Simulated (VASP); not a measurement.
## H: single point with PBE

The system is H.

```
H
1.0
     7.80000    0.00000    0.00000
     0.00000    7.80000    0.00000
     0.00000    0.00000    7.80000
H
27
Direct
  0.00123 0.00065 0.99859
  0.00406 0.99681 0.33341
  0.00193 0.00140 0.66801
  0.99797 0.33722 0.99859
  0.99995 0.33339 0.33337
  0.99896 0.33657 0.66686
  0.00210 0.66349 0.00128
  0.99961 0.66755 0.33383
  0.00097 0.66653 0.66688
  0.33367 0.00053 0.00017
  0.33261 0.00095 0.33165
  0.33761 0.00182 0.66985
  0.33314 0.33075 0.99695
  0.33176 0.33210 0.33258
  0.33262 0.33465 0.66187
  0.33679 0.66599 0.00034
  0.32971 0.66720 0.33040
  0.33438 0.66727 0.66705
  0.66634 0.99947 0.99937
  0.66853 0.00019 0.33384
  0.67158 0.00021 0.66482
  0.66210 0.32837 0.00026
  0.66847 0.33122 0.33098
  0.66629 0.33363 0.66859
  0.66644 0.66537 0.00140
  0.66473 0.66372 0.33107
  0.66601 0.66580 0.66667
```

```json
{
  "Program": "VASP 6.6.1",
  "Task": "single point",
  "Functional": "PBE",
  "Potentials or basis": "VASP PAW PBE potentials, release 64 (H)",
  "Cutoff": "500 eV",
  "k mesh": "1 × 1 × 1",
  "Occupations": "gaussian, width 0.05 eV",
  "Spin": "collinear spin",
  "Starting moments": "[0.9, 0.9, 0.9, 0.9, 0.9, 0.9, 0.9, 0.9, 0.9, 0.9, 0.9, 0.9, 0.9, 0.9, 0.9, 0.9, 0.9, 0.9, 0.9, 0.9, 0.9, 0.9, 0.9, 0.9, 0.9, 0.9, 0.9] μB",
  "Dipole correction": "no",
  "Further INCAR settings": "ALGO = Normal; EDIFF = 1e-06; NBANDS = 36"
}
```

* Pressure: 2.6 GPa
* Largest force: 0.031 eV/Å
* Net moment: 27.00 μB per cell
* Site moments: H +0.39 μB
* Valence electrons inside the program's atomic spheres: H 0.39

Forces on the atoms (eV/Å):
```
H   -0.007 -0.001  0.012
H   -0.018  0.018  0.000
H    0.016  0.002 -0.011
H   -0.005 -0.027  0.008
H    0.001 -0.008 -0.003
H    0.002 -0.014 -0.005
H   -0.001  0.031 -0.004
H   -0.016 -0.012  0.003
H   -0.004  0.015  0.003
H   -0.001 -0.013  0.005
H    0.022 -0.007  0.018
H   -0.001 -0.004 -0.019
H   -0.019  0.013 -0.001
H    0.014  0.011 -0.018
H   -0.001  0.000  0.012
H   -0.012 -0.002 -0.009
H    0.011 -0.003  0.018
H   -0.005  0.006 -0.009
H    0.006 -0.017 -0.001
H   -0.001 -0.015 -0.008
H   -0.007 -0.004  0.007
H    0.017  0.020 -0.002
H   -0.012  0.004  0.018
H   -0.004 -0.003 -0.014
H    0.019 -0.007 -0.014
H   -0.002  0.009  0.017
H    0.009  0.007 -0.003
```

Levels at points of the mesh, in eV from the Fermi level:
Spin up:
| k point | band 23 | band 24 | band 25 | band 26 | band 27 | band 28 | band 29 |
| --- | --- | --- | --- | --- | --- | --- | --- |
| (0.00, 0.00, 0.00) | -0.34 | -0.33 | -0.32 | -0.32 | -0.30 | 7.73 | 7.74 |
Spin down:
```tsv
k point	band 1	band 2	band 3	band 4	band 5
(0.00, 0.00, 0.00)	19.10	21.24	21.26	21.36	21.48
```

It took 4.3 min on 1 thread of Intel(R) Xeon(R) Processor (Emerald Rapids), on a shared host, peak memory 0.63 GiB.

Caveat: the k points lie up to 0.81 Å⁻¹ apart, too coarse for converged energies, forces and pressures; the nearest neighbours stand farther apart than a usual bond.
